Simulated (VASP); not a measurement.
The system is In3Sb2As.

```
In Sb As
1.0
     2.98057    0.00000    0.00000
     0.00000   17.20948    0.00000
     0.00000    0.00000    3.13067
In Sb As
3 2 1
Direct
  0.00000 0.00000 0.00000
  0.00000 0.33333 0.00000
  0.00000 0.66667 0.00000
  0.00000 0.16667 0.75000
  0.00000 0.83333 0.75000
  0.00000 0.50000 0.75000
```

| Quantity | Value |
| --- | --- |
| Program | VASP 6.6.1 |
| Task | relaxation of cell and atoms |
| Functional | PBE |
| Potentials or basis | VASP PAW PBE potentials, release 64 (In_d, Sb, As) |
| Cutoff | 600 eV |
| k mesh | 6 × 1 × 6 |
| Occupations | gaussian, width 0.1 eV |
| Spin | no spin polarisation |

At the start: pressure 2.0 GPa; volume 26.76 Å³/atom.

Problem. Where does the relaxation end?

Solution. Over 16 steps the energy falls by 42.8 meV/atom and the volume is 27.65 Å³/atom (+3.3 %); space group Pmm2 (No. 25, to 0.1 Å) before and after.

Step by step:
```
step  energy change (eV)  largest force (eV/Å)  pressure (GPa)  volume (Å³)
   1              0.0000                0.6587            2.00       160.58
   2             -0.1765                0.3614           -0.60       168.35
   3             -0.1822                0.3066           -1.14       170.51
   4             -0.2204                0.2129           -0.29       167.49
   5             -0.2204                0.2112           -0.25       167.46
   6             -0.2298                0.1836            0.06       166.18
   7             -0.2338                0.1460            0.45       164.63
   8             -0.2404                0.1137            0.24       165.38
   9             -0.2428                0.1118           -0.26       167.13
  10             -0.2441                0.1124           -0.12       166.50
  11             -0.2505                0.0970           -0.13       166.69
  12             -0.2531                0.0837           -0.15       166.89
  13             -0.2544                0.0677            0.07       166.14
  14             -0.2545                0.0644            0.12       166.00
  15             -0.2556                0.0470            0.12       165.97
  16             -0.2567                0.0274            0.11       165.92
```

Final structure:
```xyz
6
Lattice="3.0026 0.0000 0.0000 0.0000 18.1055 0.0000 0.0000 0.0000 3.0520" Properties=species:S:1:pos:R:3 pbc="T T T"
In    0.0000    0.0000    3.0454
In    0.0000    6.1936    3.0204
In    0.0000   11.9119    3.0204
Sb    0.0000    3.0948    2.3013
Sb    0.0000   15.0106    2.3013
As    0.0000    9.0527    2.3342
```

Caveat: the k points lie up to 0.35 Å⁻¹ apart in the final cell, too coarse for converged energies and pressures of a metal.

Run time: the PBE cell relaxation behind this (6 atoms in its input) needed 11 min of wall time on one MPI rank of Intel Xeon 6975P-C (Granite Rapids). Command: `mpirun -np 1 vasp_std > vasp.out`. The host was shared, so the time is rough.
